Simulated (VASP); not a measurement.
Here is a VASP 6.6.1 calculation.

File POSCAR:

```
MgTe
1.0
   -0.0344327268      3.2331198828      3.2331198828
    3.2331198828     -0.0344327268      3.2331198828
    3.1986871560      3.1986871560      0.0000000000
Mg Te
1 1
Direct
    0.0019730479      0.0019730479     -0.0019730479
    0.7480269521      0.7480269521      0.7519730479
```

INCAR.step1

```
ALGO     = Normal         # electronic algorithm
EDIFF    = 1E-5           # SCF threshold, eV
ENCUT    = 520            # plane-wave cutoff, eV
GGA      = PE             # functional
GGA_COMPAT= False        
ISIF     = 2              # what is computed and relaxed
ISMEAR   = 0              # smearing method
LASPH    = True           # aspherical terms in the spheres
LCHARG   = False          # write CHGCAR
LREAL    = False          # projectors in reciprocal space
LWAVE    = True           # write WAVECAR
NBANDS   = 11             # bands
NELM     = 120            # most SCF steps
PREC     = Accurate       # precision mode
SIGMA    = 0.01           # smearing width, eV
```

The input INCAR.step2:

```
ALGO     = Normal         # electronic algorithm
EDIFF    = 1E-6           # SCF threshold, eV
ENCUT    = 520            # plane-wave cutoff, eV
GGA      = PE             # functional
GGA_COMPAT= False        
HFSCREEN = 0.2079         # screening, 1/A
ISIF     = 2              # what is computed and relaxed
ISMEAR   = 0              # smearing method
ISTART   = 1            
LASPH    = True           # aspherical terms in the spheres
LCHARG   = False          # write CHGCAR
LHFCALC  = True           # exact exchange
LREAL    = False          # projectors in reciprocal space
LWAVE    = False          # write WAVECAR
NBANDS   = 11             # bands
NELM     = 120            # most SCF steps
PREC     = Accurate       # precision mode
PRECFOCK = Normal       
SIGMA    = 0.01           # smearing width, eV
```

KPOINTS

```
k-points
0
Gamma
  6 6 6
```

Potentials or basis: VASP PAW PBE potentials, release 64 (Mg, Te).

Run with:

```console
$ cat potpaw_PBE.64/Mg/POTCAR potpaw_PBE.64/Te/POTCAR > POTCAR
$ cp INCAR.step1 INCAR
$ mpirun -np 1 vasp_std > vasp.out
$ cp INCAR.step2 INCAR
$ mpirun -np 1 vasp_std > vasp.out
```

Task: Predict the band gap on the k mesh.

Result: 3.09 eV.

Task: What does it give for the pressure?

Result: -0.2 GPa.

Stress tensor (GPa, compression positive):
```
-0.22  0.40  0.00
 0.40 -0.22  0.00
 0.00  0.00 -0.23
```

Caveat: the cell differs from its parent crystal (shear xy strain -2.1%); the PAW data sets were made with another functional, which shifts forces and pressure a little; spin-orbit coupling is left out, which moves the levels of the heavy elements. A k mesh can miss the band edges.

Time and hardware: the HSE06 single point behind this (2 atoms in its input) took 29 min of wall time on one MPI rank of Intel Xeon 6975P-C (Granite Rapids). The host was shared, so the time is rough.
